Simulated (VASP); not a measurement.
Input of a VASP 6.6.1 run:

The input INCAR:

```
SYSTEM = Ta2AlF3
PREC = Accurate
ENCUT = 520
EDIFF = 1E-6
ISMEAR = 0
SIGMA = 0.1
LREAL = .FALSE.
LASPH = .TRUE.
NELM = 60
ALGO = Normal
ISIF = 2
LWAVE = .FALSE.
LCHARG = .FALSE.
GGA = PE
NBANDS = 32
```

File KPOINTS:

```
Automatic mesh
0
G
  12 12 12
  0 0 0
```

Contents of POSCAR:

```
Ta2AlF3
1.0
    2.3550564821      1.3596924939      4.7653298722
   -2.3550564821      1.3596924939      4.7653298722
    0.0000000000     -2.7193849878      4.7653298722
Ta Al F
2 1 3
Direct
    0.7799754236      0.7799754236      0.7799754236
    0.2200245764      0.2200245764      0.2200245764
    0.5000000000      0.5000000000      0.5000000000
    0.5000000000      0.5000000000      0.0000000000
    0.0000000000      0.5000000000      0.5000000000
    0.5000000000      0.0000000000      0.5000000000
```

Potentials or basis: VASP PAW PBE potentials, release 64 (Ta_pv, Al, F).

Command:

```sh
$ cat potpaw_PBE.64/Ta_pv/POTCAR potpaw_PBE.64/Al/POTCAR potpaw_PBE.64/F/POTCAR > POTCAR
$ mpirun -np 1 vasp_std > vasp.out
```

Question: What does it give for the largest force?

Answer: 0.082 eV/Å.

Question: Estimate the band gap on the k mesh.

Answer: Zero (bands 23 and 24 overlap by 1.02 eV).

Question: What does it give for the pressure?

Answer: 0.0 GPa.

Forces on the atoms (eV/Å):
```
Ta   0.000  0.000  0.082
Ta   0.000  0.000 -0.082
Al   0.000  0.000  0.000
F    0.000  0.000  0.000
F    0.000  0.000  0.000
F    0.000  0.000  0.000
```

Caveat: spin-orbit coupling is left out, which moves the levels of the heavy elements.

Run time: the PBE single point behind this (6 atoms in its input) took 12 min of wall time on one MPI rank of Intel Xeon Platinum 8259CL (Skylake/Cascade Lake). The host was shared with other jobs, which can slow a run.
